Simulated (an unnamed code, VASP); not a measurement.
## Ti in VASP and in the unnamed code

```
Ti
1.0
     2.86480    0.00000    0.00000
    -1.43240    2.48099    0.00000
     0.00000    0.00000    4.53429
Ti
2
Direct
  0.25676 0.66667 0.25000
  0.74324 0.33333 0.75000
```

Change from the starting cell: mode 4 frozen in at -0.225 Å, equal normal strain along x, y and z -0.0250.

Alike in both runs: task single point; functional PBE; k mesh 18 × 18 × 10; occupations gaussian, width 0.15 eV; no spin polarisation.

```csv
,VASP,unnamed code
version,VASP 6.6.1,unnamed code
potentials or method,"VASP PAW PBE potentials, release 64 (Ti_sv)","scalar-relativistic, plane waves, PAW"
plane-wave cutoff (eV),520,520
valence electrons in the cell,24,24
```

```tsv
	VASP	unnamed code	unnamed code less VASP
gap on the k mesh at the Fermi level (eV)	none	none	-
pressure (GPa)	8.1	8.5	+0.33
traceless stress, the component that is largest in VASP (GPa)	4.39	4.44	+0.054
rms of the force components (eV/Å)	0.223	0.219	-0.0038
```

Atom by atom the forces differ by 0.005 eV/Å (rms over components). A gap of «none» marks a metal or a gap that the smearing closes. The functional is the same, so the differences come from potentials, cutoffs and numerics.

Cost of the runs:

- unnamed code: 52 s of wall time on 1 thread of an Arm Neoverse N1, started by `dft run input.yaml --threads 1 --pin off --max-ram 2048MiB --backend cpu --events-out ev --progress --plain --runs-dir out`.

Each run was timed once on a shared host, so it is rough. A time includes anything else that the run computed. The unnamed code was a development build.
